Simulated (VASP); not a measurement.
A run of VASP 6.6.1 is set up as follows.

Contents of INCAR:

```
SYSTEM = Au
PREC = Accurate
ENCUT = 520
EDIFF = 1E-7
ISMEAR = -1
SIGMA = 0.1
LREAL = .FALSE.
LASPH = .TRUE.
NELM = 150
ALGO = Normal
ISIF = 2
LWAVE = .FALSE.
LCHARG = .FALSE.
MAGMOM = 0 0 0 0 0 0
LORBIT = 11
LSORBIT = .TRUE.
GGA_COMPAT = .FALSE.
LORBMOM = .TRUE.
LMAXMIX = 4
NBANDS = 34
KPAR = 2
```

KPOINTS

```
regular mesh
0
G
  12 12 11
  0 0 0
```

The input POSCAR:

```
Au
1.0
   -2.9743917427      3.3833619228      1.3391673577
    3.3833619228     -2.9743917427      1.3391673577
    1.9382920456      1.9382920456     -0.5901377239
Au
2
Direct
    0.0073149190      0.9926850810      0.0000000000
    0.7426850810      0.2573149190      0.5000000000
```

Potentials or basis: VASP PAW LDA potentials, release 64 (Au).

Command:

```bash
$ cat potpaw_LDA.64/Au/POTCAR > POTCAR
$ mpirun -np 2 vasp_ncl > vasp.out
```

(1) Estimate the pressure.

(2) Predict the largest force.

Answers

(1) -0.7 GPa.

(2) 0.017 eV/Å.

The LDA single point with spin-orbit coupling behind this (2 atoms in its input) took 5.3 min of wall time on 2 MPI ranks of AMD EPYC 9R45 (Zen 5). The host was shared with other jobs, which can slow a run.
